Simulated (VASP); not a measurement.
# InSe (P1) in VASP: notebook

Runs on InSe. Level: r2SCAN. Tasks: single point.

All numbers are computed with VASP 6.6.1; they aren't measurements. Logs are shortened: lines on timing, memory, paths and dates and some standing lists are left out, and cuts for length are marked.

**1. The cell of the first run**

The typed cell holds 2 atoms: a = 4.332 Å, b = 4.309 Å, c = 4.333 Å, α = 59.98°, β = 59.78°, γ = 60.35°.

**2. Single point, r2SCAN**

File POSCAR:

```
InSe
1.0
   -0.0068369200      3.0804339500      3.0454135400
    3.0558334400      0.0003392100      3.0382374200
    3.0550991700      3.0725235600      0.0010734700
In Se
1 1
Direct
    0.9836560000      0.0129860000      0.9832080000
    0.4950870000      0.5233450000      0.4859690000
```

File INCAR.step1:

```
PREC     = Accurate       # precision mode
ENCUT    = 550            # plane-wave cutoff, eV
ISMEAR   = -1             # smearing method
SIGMA    = 0.1            # smearing width, eV
LREAL    = False          # projectors in reciprocal space
LASPH    = True           # aspherical terms in the spheres
NELM     = 120            # most SCF steps
NBANDS   = 16             # bands
GGA      = PE             # functional
ALGO     = Normal         # electronic algorithm
EDIFF    = 1E-5           # SCF threshold, eV
LWAVE    = True           # write WAVECAR
LCHARG   = False          # write CHGCAR
GGA_COMPAT= False
```

File INCAR.step2:

```
PREC     = Accurate       # precision mode
ENCUT    = 550            # plane-wave cutoff, eV
EDIFF    = 1E-6           # SCF threshold, eV
ISMEAR   = -1             # smearing method
SIGMA    = 0.1            # smearing width, eV
LREAL    = False          # projectors in reciprocal space
LASPH    = True           # aspherical terms in the spheres
NELM     = 120            # most SCF steps
ALGO     = Normal         # electronic algorithm
ISIF     = 2              # what is computed and relaxed
LWAVE    = False          # write WAVECAR
LCHARG   = False          # write CHGCAR
METAGGA  = R2SCAN         # meta-GGA
LMIXTAU  = True         
NBANDS   = 16             # bands
ISTART   = 1            
GGA_COMPAT= False
```

File KPOINTS:

```
Automatic mesh
0
Gamma
  5 5 5
  0.5 0 0.5
```

Potentials or basis: VASP PAW PBE potentials, release 64 (In_d, Se).

Run with:

```console
$ cat potpaw_PBE.64/In_d/POTCAR potpaw_PBE.64/Se/POTCAR > POTCAR
$ cp INCAR.step1 INCAR
$ mpirun -np 1 vasp_std > vasp.out
$ cp INCAR.step2 INCAR
$ mpirun -np 1 vasp_std > vasp.out
```

OUTCAR:

```text
PREC = Accurate
   ENCUT = 550
   EDIFF = 1E-6
   ISMEAR = -1
   LREAL = False
   LASPH = True
   NELM = 120
   ISIF = 2
   METAGGA = R2SCAN
   ISTART = 1

 ion  position               nearest neighbor table
   1  0.984  0.013  0.983-   2 2.98   2 3.02   2 3.03   2 3.10   2 3.11   2 3.12
   2  0.495  0.523  0.486-   1 2.98   1 3.02   1 3.03   1 3.10   1 3.11   1 3.12

  LATTYP: Found a triclinic cell.
 ALAT       =     4.3091768063
 B/A-ratio  =     1.4115424869
 C/A-ratio  =     1.0055055595
 COS(alpha) =     0.0005020767
 COS(beta)  =     0.5002441798
 COS(gamma) =     0.7043497586

  Lattice vectors:

 A1 = (  -3.0558334400,  -0.0003392100,  -3.0382374200)
 A2 = (   0.0061026500,  -0.0082496000,  -6.0825774900)
 A3 = (  -3.0550991700,  -3.0725235600,  -0.0010734700)

Analysis of symmetry for initial positions (statically):
=====================================================================
 Subroutine PRICEL returns:
 Original cell was already a primitive cell.

 Routine SETGRP: Setting up the symmetry group for a
 triclinic supercell.

 Subroutine GETGRP returns: Found  1 space group operations
 (whereof  1 operations were pure point group operations)
 out of a pool of  2 trial point group operations.

The static configuration has the point symmetry C_1 .

Analysis of symmetry for dynamics (positions and initial velocities):
=====================================================================
 Subroutine PRICEL returns:
 Original cell was already a primitive cell.

 Routine SETGRP: Setting up the symmetry group for a
 triclinic supercell.

 Subroutine GETGRP returns: Found  1 space group operations
 (whereof  1 operations were pure point group operations)
 out of a pool of  2 trial point group operations.

The dynamic configuration has the point symmetry C_1 .

 Subroutine INISYM returns: Found  1 space group operations
 (whereof  1 operations are pure point group operations),
 and found     1 'primitive' translations

----------------------------------------------------------------------------------------

                                     Primitive cell

  volume of cell :      57.2373

  direct lattice vectors                    reciprocal lattice vectors
    -0.006836920  3.080433950  3.045413540    -0.163094026  0.162111809  0.164020489
[... 82 lines left out ...]
   LSORBIT =      F    spin-orbit coupling
   LASPH  =      T    aspherical Exc in radial PAW
   ENCUT  =  550.0 eV  40.42 Ry    6.36 a.u.   8.28  8.24  8.29*2*pi/ulx,y,z
   NELM   =    120;   NELMIN=  2; NELMDL=  0     # of ELM steps
   EDIFF  = 0.1E-05   stopping-criterion for ELM
   LREAL  =      F    real-space projection
   EDIFFG = 0.1E-04   stopping-criterion for IOM
   NSW    =      0    number of steps for IOM
   IBRION =     -1    ionic relax: 0-MD 1-quasi-New 2-CG
   NFREE  =      0    steps in history (QN), initial steepest desc. (CG)
   ISIF   =      2    stress and relaxation
   ISYM   =      2    0-nonsym 1-usesym 2-fastsym
   POTIM  = 0.5000    time-step for ionic-motion
   TEBEG  =    0.0;   TEEND  =   0.0 temperature during run
   PSTRESS=    0.0 pullay stress
   NELECT =      19.0000    total number of electrons
   NUPDOWN=      -1.0000    fix difference up-down
   EMIN   =  10.00;   EMAX   =-10.00  energy-range for DOS
   EFERMI =   0.00;   METHOD = LEGACY
   ISMEAR =    -1;   SIGMA  =   0.10  broadening in eV -4-tet -1-fermi 0-gaus
   EFERMI_NEDOS =   21; number of points for ismear=-14 and -15
   IALGO  =     38    algorithm
   IMIX   =      4    mixing-type and parameters
     AMIX     =   0.40;   BMIX     =  1.00
     AMIX_MAG =   1.60;   BMIX_MAG =  1.00
  volume/ion in A,a.u.               =      28.62       193.13
  Fermi-wavevector in a.u.,A,eV,Ry     =   1.133530  2.142061 17.481998  1.284891
  Thomas-Fermi vector in A             =   2.270233
   LORBIT       =      0    0 simple, 1 ext, 2 COOP (PROOUT), +10 PAW based schemes
   METAGGA = R2SCAN    functional components
   LHFCALC =     F    Hartree Fock is set to
   AEXX    =    0.0000 exact exchange contribution
   IVDW    =     0    specifies the selected vdW correction
   LEPSILON=     F    determine dielectric tensor
   LRPA    =     F    only Hartree local field effects (RPA)
 non-spin polarized calculation
  energy-cutoff  :      550.00
  volume of cell :       57.24
 maximum number of plane-waves:      1689
 NGX is ok and might be reduce to    36

 number of electron      19.0000000 magnetization

 Free energy of the ion-electron system (eV)
  ---------------------------------------------------
  ext. energy  EPLUGINS =         0.00000000
  ---------------------------------------------------
  free energy    TOTEN  =       -37.87207711 eV

  energy without entropy =      -37.84482816  energy(sigma->0) =      -37.85845263

 E-fermi :   4.3984     XC(G=0):  -9.7495

 val. band max:        4.3167265889   @ k =  -0.3000   0.2000   0.3000
 cond. band min:       4.5074821226   @ k =   0.3000  -0.4000   0.3000
 fundamental gap:      0.1907555337
 Fermi energy:         4.3983588933

 k-point     1 :       0.1000   -0.0000    0.1000
  band No.  band energies     occupation
      1     -10.7201      2.00000
      2     -10.7056      2.00000
      3     -10.7005      2.00000
      4     -10.6963      2.00000
      5     -10.6946      2.00000
      6      -9.4411      2.00000
[... 433 lines left out ...]
      3     -10.7048      2.00000
      4     -10.6734      2.00000
      5     -10.6722      2.00000
      6      -8.8070      2.00000
[... 8 lines left out ...]
     15      15.3378      0.00000
     16      15.5670      0.00000

 [... further k-points ...]

------------------------ aborting loop because EDIFF is reached ----------------------------------------

  FORCE on cell =-STRESS in cart. coord.  units (eV):
  Direction    XX          YY          ZZ          XY          YZ          ZX
  --------------------------------------------------------------------------------------
  -------------------------------------------------------------------------------------
  Total       -1.7745519     -2.1262121     -1.7658896      0.0222223     -0.0088456      0.0224148
  in kB      -49.6730035    -59.5166276    -49.4305292      0.6220428     -0.2476058      0.6274312
  external PRESSURE =     -52.8733868 kB  Pullay stress =       0.0000000 kB

 VOLUME and BASIS-vectors are now :
 -----------------------------------------------------------------------------
  energy-cutoff  :      550.00
  volume of cell :       57.24
      direct lattice vectors                 reciprocal lattice vectors
    -0.006836920  3.080433950  3.045413540    -0.163094026  0.162111809  0.164020489
     3.055833440  0.000339210  3.038237420     0.163421477 -0.162552281  0.164788414
     3.055099170  3.072523560  0.001073470     0.163495879  0.162954135 -0.164460962

 POSITION                                       TOTAL-FORCE (eV/Angst)
 -----------------------------------------------------------------------------------
      3.03676      6.05102      3.03615         0.007158      0.004459      0.022908
      3.08055      3.01841      3.09831        -0.007158     -0.004459     -0.022908
 -----------------------------------------------------------------------------------
    total drift:                                0.000127     -0.000089     -0.000092

  FREE ENERGIE OF THE ION-ELECTRON SYSTEM (eV)
  ---------------------------------------------------
  free  energy   TOTEN  =       -37.8720771094 eV

  energy  without entropy=      -37.8448281588  energy(sigma->0) =      -37.85845263
```

Wall time 4.2 min (1 thread of Intel Xeon (Emerald Rapids), shared host); peak memory 0.26 GiB.

What came out:

```yaml
Free_energy: -37.8721 eV
Pressure: -5.3 GPa
Largest_force: 0.024 eV/Å
Band_gap_on_the_k_mesh: zero (an odd number of electrons rules out a gap without spin polarisation)
```

Forces on the atoms (eV/Å):
```
In   0.007  0.004  0.023
Se  -0.007 -0.004 -0.023
```

Caveat: the cell stands under tension; the PAW data sets were made with another functional, which shifts forces and pressure a little; spin-orbit coupling is left out, which moves the levels of the heavy elements; an odd number of electrons without spin polarisation forces a metal; a magnetic or distorted state may lie lower.

**3. Single point, r2SCAN**

POSCAR is that of step 2.

File INCAR.step1:

```
SYSTEM = InSe
  PREC = Accurate
  ENCUT = 550
  ISMEAR = 1
  SIGMA = 0.15
  LREAL = .FALSE.
  LASPH = .TRUE.
  NELM = 120
  NBANDS = 16
  GGA = PE
  ALGO = Normal
  EDIFF = 1E-5
  LWAVE = .TRUE.
  LCHARG = .FALSE.
  GGA_COMPAT = .FALSE.
```

File INCAR.step2:

```
SYSTEM = InSe
  PREC = Accurate
  ENCUT = 550
  EDIFF = 1E-6
  ISMEAR = 1
  SIGMA = 0.15
  LREAL = .FALSE.
  LASPH = .TRUE.
  NELM = 120
  ALGO = Normal
  ISIF = 2
  LWAVE = .FALSE.
  LCHARG = .TRUE.
  METAGGA = R2SCAN
  LMIXTAU = .TRUE.
  LELF = .TRUE.
  LVHAR = .TRUE.
  NBANDS = 16
  ISTART = 1
  GGA_COMPAT = .FALSE.
```

KPOINTS is that of step 2.

Potentials or basis: VASP PAW PBE potentials, release 64 (In_d, Se).

Run with:

```console
$ cat potpaw_PBE.64/In_d/POTCAR potpaw_PBE.64/Se/POTCAR > POTCAR
$ cp INCAR.step1 INCAR
$ mpirun -np 1 vasp_std > vasp.out
$ cp INCAR.step2 INCAR
$ mpirun -np 1 vasp_std > vasp.out
```

OUTCAR:

```text
SYSTEM = InSe
   PREC = Accurate
   ENCUT = 550
   EDIFF = 1E-6
   ISMEAR = 1
   LREAL = .FALSE.
   LASPH = .TRUE.
   NELM = 120
   ISIF = 2
   METAGGA = R2SCAN
   ISTART = 1

 ion  position               nearest neighbor table
   1  0.984  0.013  0.983-   2 2.98   2 3.02   2 3.03   2 3.10   2 3.11   2 3.12
   2  0.495  0.523  0.486-   1 2.98   1 3.02   1 3.03   1 3.10   1 3.11   1 3.12

  LATTYP: Found a triclinic cell.
 ALAT       =     4.3091768063
 B/A-ratio  =     1.4115424869
 C/A-ratio  =     1.0055055595
 COS(alpha) =     0.0005020767
 COS(beta)  =     0.5002441798
 COS(gamma) =     0.7043497586

  Lattice vectors:

 A1 = (  -3.0558334400,  -0.0003392100,  -3.0382374200)
 A2 = (   0.0061026500,  -0.0082496000,  -6.0825774900)
 A3 = (  -3.0550991700,  -3.0725235600,  -0.0010734700)

Analysis of symmetry for initial positions (statically):
=====================================================================
 Subroutine PRICEL returns:
 Original cell was already a primitive cell.

 Routine SETGRP: Setting up the symmetry group for a
 triclinic supercell.

 Subroutine GETGRP returns: Found  1 space group operations
 (whereof  1 operations were pure point group operations)
 out of a pool of  2 trial point group operations.

The static configuration has the point symmetry C_1 .

Analysis of symmetry for dynamics (positions and initial velocities):
=====================================================================
 Subroutine PRICEL returns:
 Original cell was already a primitive cell.

 Routine SETGRP: Setting up the symmetry group for a
 triclinic supercell.

 Subroutine GETGRP returns: Found  1 space group operations
 (whereof  1 operations were pure point group operations)
 out of a pool of  2 trial point group operations.

The dynamic configuration has the point symmetry C_1 .

 Subroutine INISYM returns: Found  1 space group operations
 (whereof  1 operations are pure point group operations),
 and found     1 'primitive' translations

[... 112 lines left out ...]
   IMIX   =      4    mixing-type and parameters
     AMIX     =   0.40;   BMIX     =  1.00
     AMIX_MAG =   1.60;   BMIX_MAG =  1.00
  volume/ion in A,a.u.               =      28.62       193.13
  Fermi-wavevector in a.u.,A,eV,Ry     =   1.133530  2.142061 17.481998  1.284891
  Thomas-Fermi vector in A             =   2.270233
   LORBIT       =      0    0 simple, 1 ext, 2 COOP (PROOUT), +10 PAW based schemes
   METAGGA = R2SCAN    functional components
   LHFCALC =     F    Hartree Fock is set to
   AEXX    =    0.0000 exact exchange contribution
   IVDW    =     0    specifies the selected vdW correction
   LEPSILON=     F    determine dielectric tensor
   LRPA    =     F    only Hartree local field effects (RPA)
 non-spin polarized calculation
 Methfessel and Paxton  Order N= 1 SIGMA  =   0.15
  energy-cutoff  :      550.00
  volume of cell :       57.24
 maximum number of plane-waves:      1689
 NGX is ok and might be reduce to    36

 number of electron      19.0000000 magnetization

 Free energy of the ion-electron system (eV)
  ---------------------------------------------------
  ext. energy  EPLUGINS =         0.00000000
  ---------------------------------------------------
  free energy    TOTEN  =       -37.85872740 eV

  energy without entropy =      -37.85806268  energy(sigma->0) =      -37.85850583

 E-fermi :   4.3574     XC(G=0):  -9.7491

 val. band max:        4.3176445688   @ k =  -0.3000   0.2000   0.3000
 cond. band min:       4.5082887637   @ k =   0.3000  -0.4000   0.3000
 fundamental gap:      0.1906441949
 Fermi energy:         4.3574149431

 k-point     1 :       0.1000   -0.0000    0.1000
  band No.  band energies     occupation
      1     -10.7212      2.00000
      2     -10.7064      2.00000
      3     -10.7014      2.00000
      4     -10.6974      2.00000
      5     -10.6956      2.00000
      6      -9.4396      2.00000
[... 433 lines left out ...]
      3     -10.7059      2.00000
      4     -10.6745      2.00000
      5     -10.6731      2.00000
      6      -8.8055      2.00000
[... 8 lines left out ...]
     15      15.3383      0.00000
     16      15.5672      0.00000

 [... further k-points ...]

------------------------ aborting loop because EDIFF is reached ----------------------------------------

  FORCE on cell =-STRESS in cart. coord.  units (eV):
  Direction    XX          YY          ZZ          XY          YZ          ZX
  --------------------------------------------------------------------------------------
  -------------------------------------------------------------------------------------
  Total       -1.7878209     -2.0767313     -1.8627952      0.0209876     -0.0061651      0.0244439
  in kB      -50.0444294    -58.1315663    -52.1430979      0.5874809     -0.1725727      0.6842296
  external PRESSURE =     -53.4396979 kB  Pullay stress =       0.0000000 kB

 VOLUME and BASIS-vectors are now :
 -----------------------------------------------------------------------------
  energy-cutoff  :      550.00
  volume of cell :       57.24
      direct lattice vectors                 reciprocal lattice vectors
    -0.006836920  3.080433950  3.045413540    -0.163094026  0.162111809  0.164020489
     3.055833440  0.000339210  3.038237420     0.163421477 -0.162552281  0.164788414
     3.055099170  3.072523560  0.001073470     0.163495879  0.162954135 -0.164460962

 POSITION                                       TOTAL-FORCE (eV/Angst)
 -----------------------------------------------------------------------------------
      3.03676      6.05102      3.03615         0.007462      0.004504      0.025244
      3.08055      3.01841      3.09831        -0.007462     -0.004504     -0.025244
 -----------------------------------------------------------------------------------
    total drift:                                0.000131     -0.000087     -0.000087

  FREE ENERGIE OF THE ION-ELECTRON SYSTEM (eV)
  ---------------------------------------------------
  free  energy   TOTEN  =       -37.8587274049 eV

  energy  without entropy=      -37.8580626823  energy(sigma->0) =      -37.85850583
```

OSZICAR.step1:

```text
N       E                     dE             d eps       ncg     rms          rms(c)
DAV:   1     0.126405917580E+03    0.12641E+03   -0.87749E+03  2024   0.130E+03
DAV:   2     0.229898865533E+01   -0.12411E+03   -0.11966E+03  2248   0.318E+02
DAV:   3    -0.684541055671E+01   -0.91444E+01   -0.90649E+01  2576   0.816E+01
DAV:   4    -0.706244795968E+01   -0.21704E+00   -0.21695E+00  2488   0.141E+01
DAV:   5    -0.707265797796E+01   -0.10210E-01   -0.10210E-01  3048   0.270E+00    0.303E+00
DAV:   6    -0.687774508815E+01    0.19491E+00   -0.34716E-01  2920   0.103E+01    0.180E+00
DAV:   7    -0.687222451991E+01    0.55206E-02   -0.87029E-02  2688   0.228E+00    0.765E-01
DAV:   8    -0.687390757976E+01   -0.16831E-02   -0.92046E-03  2576   0.114E+00    0.881E-02
DAV:   9    -0.687404121882E+01   -0.13364E-03   -0.10840E-03  3064   0.455E-01    0.665E-02
DAV:  10    -0.687407495480E+01   -0.33736E-04   -0.11607E-04  2496   0.794E-02    0.345E-02
DAV:  11    -0.687409398236E+01   -0.19028E-04   -0.43332E-05  2712   0.635E-02    0.790E-03
DAV:  12    -0.687409464847E+01   -0.66611E-06   -0.39389E-06  1528   0.202E-02
   1 F= -.68740946E+01 E0= -.68737816E+01  d E =-.939218E-03
```

It took 3.6 min on 1 thread of Intel Xeon (Emerald Rapids), shared host; peak memory 0.26 GiB.

Results:

```
Free energy            : -37.8587 eV
Pressure               : -5.3 GPa
Largest force          : 0.027 eV/Å
Band gap on the k mesh : zero (an odd number of electrons rules out a gap without spin polarisation)
```

Forces in eV/Å, atoms in the order of the input:
```
In   0.007  0.005  0.025
Se  -0.007 -0.005 -0.025
```

Caveat: the cell stands under tension; the PAW data sets were made with another functional, which shifts forces and pressure a little; spin-orbit coupling is left out, which moves the levels of the heavy elements; an odd number of electrons without spin polarisation forces a metal; a magnetic or distorted state may lie lower.

The gap in the log of VASP goes by the Fermi energy; the results here count the filled bands.